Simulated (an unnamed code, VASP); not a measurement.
# One calculation of InSb, two programs

POSCAR

```
InSb
1.0
   -0.0280607582      3.2647310025      3.2927917608
    3.2647310025     -0.0280607582      3.2927917608
    3.2366702443      3.2366702443      0.0000000000
In Sb
1 1
Direct
   -0.0014093804     -0.0014093804      0.0014093804
    0.2514093804      0.2514093804      0.2485906196
```

INCAR.step1

```
SYSTEM = InSb
PREC     = Accurate       ! precision mode
ENCUT    = 400            ! plane-wave cutoff, eV
EDIFF    = 1E-5           ! SCF threshold, eV
ISMEAR   = 0              ! smearing method
SIGMA    = 0.01           ! smearing width, eV
LREAL    = .False.        ! projectors in reciprocal space
LASPH    = .True.         ! aspherical terms in the spheres
NELM     = 120            ! most SCF steps
ALGO     = Normal         ! electronic algorithm
ISIF     = 2              ! what is computed and relaxed
LWAVE    = .True.         ! write WAVECAR
LCHARG   = .False.        ! write CHGCAR
GGA      = PE             ! functional
NBANDS   = 16             ! bands
GGA_COMPAT= .False.
```

INCAR.step2

```
SYSTEM = InSb
PREC     = Accurate       ! precision mode
ENCUT    = 400            ! plane-wave cutoff, eV
EDIFF    = 1E-6           ! SCF threshold, eV
ISMEAR   = 0              ! smearing method
SIGMA    = 0.01           ! smearing width, eV
LREAL    = .False.        ! projectors in reciprocal space
LASPH    = .True.         ! aspherical terms in the spheres
NELM     = 120            ! most SCF steps
ALGO     = Normal         ! electronic algorithm
ISIF     = 2              ! what is computed and relaxed
LWAVE    = .False.        ! write WAVECAR
LCHARG   = .False.        ! write CHGCAR
GGA      = PE             ! functional
LHFCALC  = .True.         ! exact exchange
HFSCREEN = 0.2079         ! screening, 1/A
PRECFOCK = Normal       
ISTART   = 1            
NBANDS   = 16             ! bands
GGA_COMPAT= .False.
```

KPOINTS

```
Automatic mesh
0
Gamma
  4 4 4
  0 0 0
```

Input for the unnamed code:

```yaml
crystal:
  lattice:
    - [-0.028060768, 3.2647309929, 3.2927917609]
    - [3.2647309929, -0.028060768, 3.2927917609]
    - [3.2366702249, 3.2366702249, 0.0]
  atoms:
    - { symbol: In, position: [-0.0014093804, -0.0014093804, 0.0014093804] }
    - { symbol: Sb, position: [0.2514093804, 0.2514093804, 0.2485906196] }
basis:
  ecutwfc: 420
kpoints:
  mp_grid: { grid: [4, 4, 4] }
  band_path:
    path:
      - [0.0, 0.0, 0.0]
      - [0.0, 0.0, 0.0]
      - [0.4232576836, 0.4232576836, 0.0]
      - [0.0, 0.4091709153, 0.4091709153]
      - [0.5, 0.5, 0.5]
      - [0.0, 0.5, 0.0]
    npoints: 1
hamiltonian:
  xc: hse06
  pseudopotentials: { kind: paw, paw: { folder: soft_1 } }
scf:
  occupations: { method: gaussian, width: 0.01 }
  n_extra_bands: 5
output:
  eigenvalues: true
```

Alike in both runs: task single point; functional HSE06; k mesh 4 × 4 × 4; occupations gaussian, width 0.01 eV; no spin polarisation.

```csv
,VASP,unnamed code
version,VASP 6.6.1,unnamed code
potentials or method,"VASP PAW PBE potentials, release 64 (In_d, Sb)","scalar-relativistic, plane waves, PAW"
plane-wave cutoff (eV),400,420
valence electrons in the cell,18,28
```

|  | VASP | unnamed code | unnamed code less VASP |
| --- | --- | --- | --- |
| gap on the k mesh at the Fermi level (eV) | 0.27 | 0.25 | -0.024 |
| least direct gap on the mesh (eV) | 0.27 | 0.25 | -0.024 |

VASP's potentials hold 18 valence electrons a cell and the unnamed code's 28, so a difference there can come from the potentials and not from the codes.

Neither program's run includes spin-orbit coupling.

Time and hardware:

|  | unnamed code | VASP |
| --- | --- | --- |
| wall time | 31 s | not given |
| run on | 4 threads | 1 core |
| processor | AMD EPYC 7R43 (Zen 3) | virtual AMD Turin |
| launch command | `dft run input.yaml --threads 4 --pin off --max-ram 10240MiB --backend cpu --events-out ev --progress --plain --runs-dir out` | `mpirun -np 1 vasp_std > vasp.out` |

Each time is that of a single run on a shared host, so it is rough. A time includes anything else that the run computed. The unnamed code was a development build. These times show the scale of the cost.
